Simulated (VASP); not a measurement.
# SrTiO3 (Pm-3m) in VASP: single point with r2SCAN

Aim: the single point of SrTiO3 with r2SCAN.

All numbers are computed with VASP 6.6.1; they aren't measurements. Logs are shortened: lines on timing, memory, paths and dates and some standing lists are left out, and cuts for length are marked.

### 1 The cell of the first run

Symmetry: Pm-3m, No. 221, cubic system. Conventional cell: a = 3.908 Å, b = 3.908 Å, c = 3.908 Å, α = 90.00°, β = 90.00°, γ = 90.00°. Within 3.6 Å of Sr (site symmetry m-3m) lie 12 O at 2.76 Å and 8 Ti at 3.38 Å. Ti (site symmetry m-3m) has 6 O at 1.95 Å within 2.6 Å. O (site symmetry 4/mmm) has 2 Ti at 1.95 Å within 2.6 Å.

### 2 Single point, r2SCAN

Contents of POSCAR:

```
SrTiO3
1.0
    3.9075203760      0.0000000000      0.0000000000
    0.0000000000      3.9075203760      0.0000000000
    0.0000000000      0.0000000000      3.9075203760
Sr Ti O
1 1 3
Direct
    0.0000000000      0.0000000000      0.0000000000
    0.5000000000      0.5000000000      0.5000000000
    0.5000000000      0.5000000000      0.0000000000
    0.0000000000      0.5000000000      0.5000000000
    0.5000000000      0.0000000000      0.5000000000
```

Contents of INCAR.step1:

```
SYSTEM = SrTiO3
ALGO = Normal ; EDIFF = 1E-5
ENCUT = 660 ; GGA = PE
GGA_COMPAT = .FALSE. ; ISMEAR = 0
LASPH = .TRUE. ; LCHARG = .FALSE.
LREAL = .FALSE. ; LWAVE = .TRUE.
NBANDS = 28 ; NELM = 120
PREC = Accurate ; SIGMA = 0.02
```

Contents of INCAR.step2:

```
SYSTEM = SrTiO3
ALGO = Normal ; EDIFF = 1E-6
ENCUT = 660 ; GGA_COMPAT = .FALSE.
ISIF = 2 ; ISMEAR = 0
ISTART = 1 ; LASPH = .TRUE.
LCHARG = .TRUE. ; LELF = .TRUE.
LMIXTAU = .TRUE. ; LREAL = .FALSE.
LVHAR = .TRUE. ; LWAVE = .FALSE.
METAGGA = R2SCAN ; NBANDS = 28
NELM = 120 ; PREC = Accurate
SIGMA = 0.02
```

Contents of KPOINTS:

```
k-points
0
G
  8 8 8
  0 0 0
```

Potentials or basis: VASP PAW PBE potentials, release 64 (Sr_sv, Ti_sv, O).

Command:

```
$ cat potpaw_PBE.64/Sr_sv/POTCAR potpaw_PBE.64/Ti_sv/POTCAR potpaw_PBE.64/O/POTCAR > POTCAR
$ cp INCAR.step1 INCAR
$ mpirun -np 1 vasp_std > vasp.out
$ cp INCAR.step2 INCAR
$ mpirun -np 1 vasp_std > vasp.out
```

OUTCAR:

```text
SYSTEM = SrTiO3
   EDIFF = 1E-6
   ENCUT = 660
   ISIF = 2
   ISMEAR = 0
   ISTART = 1
   LASPH = .TRUE.
   LREAL = .FALSE.
   METAGGA = R2SCAN
   NELM = 120
   PREC = Accurate

 ion  position               nearest neighbor table
   1  0.000  0.000  0.000-   3 2.76   4 2.76   5 2.76   4 2.76   5 2.76   3 2.76   4 2.76   4 2.76
                             3 2.76   5 2.76   5 2.76   3 2.76   2 3.38   2 3.38   2 3.38   2 3.38
   2  0.500  0.500  0.500-   3 1.95   4 1.95   5 1.95   3 1.95   5 1.95   4 1.95   1 3.38   1 3.38
                             1 3.38   1 3.38   1 3.38   1 3.38   1 3.38   1 3.38
   3  0.500  0.500  0.000-   2 1.95   2 1.95   1 2.76   1 2.76   1 2.76   1 2.76
   4  0.000  0.500  0.500-   2 1.95   2 1.95   1 2.76   1 2.76   1 2.76   1 2.76
   5  0.500  0.000  0.500-   2 1.95   2 1.95   1 2.76   1 2.76   1 2.76   1 2.76

  LATTYP: Found a simple cubic cell.
 ALAT       =     3.9075203760

  Lattice vectors:

 A1 = (   3.9075203760,   0.0000000000,   0.0000000000)
 A2 = (   0.0000000000,   3.9075203760,   0.0000000000)
 A3 = (   0.0000000000,   0.0000000000,   3.9075203760)

Analysis of symmetry for initial positions (statically):
=====================================================================
 Subroutine PRICEL returns:
 Original cell was already a primitive cell.

 Routine SETGRP: Setting up the symmetry group for a
 simple cubic supercell.

 Subroutine GETGRP returns: Found 48 space group operations
 (whereof 48 operations were pure point group operations)
 out of a pool of 48 trial point group operations.

The static configuration has the point symmetry O_h .

Analysis of symmetry for dynamics (positions and initial velocities):
=====================================================================
 Subroutine PRICEL returns:
 Original cell was already a primitive cell.

 Routine SETGRP: Setting up the symmetry group for a
 simple cubic supercell.

 Subroutine GETGRP returns: Found 48 space group operations
 (whereof 48 operations were pure point group operations)
 out of a pool of 48 trial point group operations.

The dynamic configuration has the point symmetry O_h .

 Subroutine INISYM returns: Found 48 space group operations
 (whereof 48 operations are pure point group operations),
 and found     1 'primitive' translations

[... 95 lines left out ...]
   LNONCOLLINEAR =      F non collinear calculations
   LSORBIT =      F    spin-orbit coupling
   LASPH  =      T    aspherical Exc in radial PAW
   ENCUT  =  660.0 eV  48.51 Ry    6.96 a.u.   8.19  8.19  8.19*2*pi/ulx,y,z
   NELM   =    120;   NELMIN=  2; NELMDL=  0     # of ELM steps
   EDIFF  = 0.1E-05   stopping-criterion for ELM
   LREAL  =      F    real-space projection
   EDIFFG = 0.1E-04   stopping-criterion for IOM
   NSW    =      0    number of steps for IOM
   IBRION =     -1    ionic relax: 0-MD 1-quasi-New 2-CG
   NFREE  =      0    steps in history (QN), initial steepest desc. (CG)
   ISIF   =      2    stress and relaxation
   ISYM   =      2    0-nonsym 1-usesym 2-fastsym
   POTIM  = 0.5000    time-step for ionic-motion
   TEBEG  =    0.0;   TEEND  =   0.0 temperature during run
   PSTRESS=    0.0 pullay stress
   NELECT =      40.0000    total number of electrons
   NUPDOWN=      -1.0000    fix difference up-down
   EMIN   =  10.00;   EMAX   =-10.00  energy-range for DOS
   EFERMI =   0.00;   METHOD = LEGACY
   ISMEAR =     0;   SIGMA  =   0.02  broadening in eV -4-tet -1-fermi 0-gaus
   EFERMI_NEDOS =   21; number of points for ismear=-14 and -15
   IALGO  =     38    algorithm
   IMIX   =      4    mixing-type and parameters
     AMIX     =   0.40;   BMIX     =  1.00
     AMIX_MAG =   1.60;   BMIX_MAG =  1.00
  volume/ion in A,a.u.               =      11.93        80.52
  Fermi-wavevector in a.u.,A,eV,Ry     =   1.432826  2.707649 27.932645  2.052992
  Thomas-Fermi vector in A             =   2.552411
   LORBIT       =      0    0 simple, 1 ext, 2 COOP (PROOUT), +10 PAW based schemes
   METAGGA = R2SCAN    functional components
   LHFCALC =     F    Hartree Fock is set to
   AEXX    =    0.0000 exact exchange contribution
   IVDW    =     0    specifies the selected vdW correction
   LEPSILON=     F    determine dielectric tensor
   LRPA    =     F    only Hartree local field effects (RPA)
 non-spin polarized calculation
 Gauss-broadening in eV      SIGMA  =   0.02
  energy-cutoff  :      660.00
  volume of cell :       59.66
 maximum number of plane-waves:      2320
 NGX is ok and might be reduce to    36
   NGX = 17   NGY = 17   NGZ = 17

 number of electron      40.0000010 magnetization

 Free energy of the ion-electron system (eV)
  ---------------------------------------------------
  ext. energy  EPLUGINS =         0.00000000
  ---------------------------------------------------
  free energy    TOTEN  =       -63.34498634 eV

  energy without entropy =      -63.34498634  energy(sigma->0) =      -63.34498634

 E-fermi :   3.9407     XC(G=0): -11.9213

 val. band max:        3.8294586347   @ k =   0.5000   0.5000   0.5000
 cond. band min:       6.1037961181   @ k =   0.0000   0.0000   0.0000
 fundamental gap:      2.2743374834
 Fermi energy:         3.9406591900

 k-point     1 :       0.0000    0.0000    0.0000
  band No.  band energies     occupation
      1     -54.8507      2.00000
      2     -30.0466      2.00000
      3     -30.0466      2.00000
      4     -30.0465      2.00000
      5     -30.0442      2.00000
      6     -14.5800      2.00000
[... 733 lines left out ...]
     27      12.6904      0.00000
     28      13.2685      0.00000

 [... further k-points ...]
[... 5 lines left out ...]
  --------------------------------------------------------------------------------------
  -------------------------------------------------------------------------------------
  Total        0.2319083      0.2319083      0.2319083     -0.0000000     -0.0000000     -0.0000000
  in kB        6.2276335      6.2276335      6.2276335     -0.0000000     -0.0000000     -0.0000000
  external PRESSURE =       6.2276335 kB  Pullay stress =       0.0000000 kB

 VOLUME and BASIS-vectors are now :
 -----------------------------------------------------------------------------
  energy-cutoff  :      660.00
  volume of cell :       59.66
      direct lattice vectors                 reciprocal lattice vectors
     3.907520376  0.000000000  0.000000000     0.255916772  0.000000000  0.000000000
     0.000000000  3.907520376  0.000000000     0.000000000  0.255916772  0.000000000
     0.000000000  0.000000000  3.907520376     0.000000000  0.000000000  0.255916772

 POSITION                                       TOTAL-FORCE (eV/Angst)
 -----------------------------------------------------------------------------------
      0.00000      0.00000      0.00000         0.000000      0.000000      0.000000
      1.95376      1.95376      1.95376         0.000000      0.000000      0.000000
      1.95376      1.95376      0.00000         0.000000      0.000000      0.000000
      0.00000      1.95376      1.95376         0.000000      0.000000      0.000000
      1.95376      0.00000      1.95376         0.000000      0.000000      0.000000
 -----------------------------------------------------------------------------------
    total drift:                                0.000000      0.000000      0.000000

  FREE ENERGIE OF THE ION-ELECTRON SYSTEM (eV)
  ---------------------------------------------------
  free  energy   TOTEN  =       -63.3449863366 eV

  energy  without entropy=      -63.3449863366  energy(sigma->0) =      -63.34498634
```

OUTCAR.step1:

```text
SYSTEM = SrTiO3
   EDIFF = 1E-5
   ENCUT = 660
   GGA = PE
   ISMEAR = 0
[... 979 lines left out ...]
      1.95376      1.95376      1.95376         0.000000      0.000000      0.000000
      1.95376      1.95376      0.00000         0.000000      0.000000      0.000000
      0.00000      1.95376      1.95376         0.000000      0.000000      0.000000
      1.95376      0.00000      1.95376         0.000000      0.000000      0.000000
 -----------------------------------------------------------------------------------
    total drift:                                0.000000      0.000000      0.000000

  FREE ENERGIE OF THE ION-ELECTRON SYSTEM (eV)
  ---------------------------------------------------
  free  energy   TOTEN  =       -40.0933565226 eV

  energy  without entropy=      -40.0933565226  energy(sigma->0) =      -40.09335652
```

OSZICAR.step1:

```text
N       E                     dE             d eps       ncg     rms          rms(c)
DAV:   1     0.490648436707E+03    0.49065E+03   -0.24482E+04  1960   0.190E+03
DAV:   2     0.501144006274E+01   -0.48564E+03   -0.46246E+03  2172   0.490E+02
DAV:   3    -0.476321226862E+02   -0.52644E+02   -0.52168E+02  2652   0.151E+02
DAV:   4    -0.503048216067E+02   -0.26727E+01   -0.26663E+01  2980   0.290E+01
DAV:   5    -0.503809124394E+02   -0.76091E-01   -0.76069E-01  2624   0.423E+00    0.266E+01
DAV:   6    -0.401112454906E+02    0.10270E+02   -0.53120E+01  2752   0.647E+01    0.145E+01
DAV:   7    -0.401713079480E+02   -0.60062E-01   -0.80672E+00  2548   0.211E+01    0.109E+01
DAV:   8    -0.401513025523E+02    0.20005E-01   -0.13675E+00  2360   0.122E+01    0.293E+00
DAV:   9    -0.401055558617E+02    0.45747E-01   -0.31155E-01  2536   0.503E+00    0.121E+00
DAV:  10    -0.400979512856E+02    0.76046E-02   -0.89888E-02  2516   0.220E+00    0.644E-01
DAV:  11    -0.400934253021E+02    0.45260E-02   -0.20665E-02  3132   0.137E+00    0.141E-01
DAV:  12    -0.400933648743E+02    0.60428E-04   -0.14067E-03  2492   0.401E-01    0.112E-01
DAV:  13    -0.400933644316E+02    0.44268E-06   -0.25312E-04  2912   0.124E-01    0.503E-02
DAV:  14    -0.400933608536E+02    0.35780E-05   -0.15112E-04  2368   0.856E-02    0.284E-02
DAV:  15    -0.400933565226E+02    0.43310E-05   -0.46628E-05  2200   0.575E-02
   1 F= -.40093357E+02 E0= -.40093357E+02  d E =-.353216E-92
```

Wall time 4.7 min (1 thread of Intel Xeon (Emerald Rapids), shared host); peak memory 0.27 GiB.

Results:

```
Free energy            : -63.3450 eV
Pressure               : 0.6 GPa
Band gap on the k mesh : 2.27 eV (least direct gap 2.66 eV)
```

Caveat: the PAW data sets were made with another functional, which shifts forces and pressure a little.
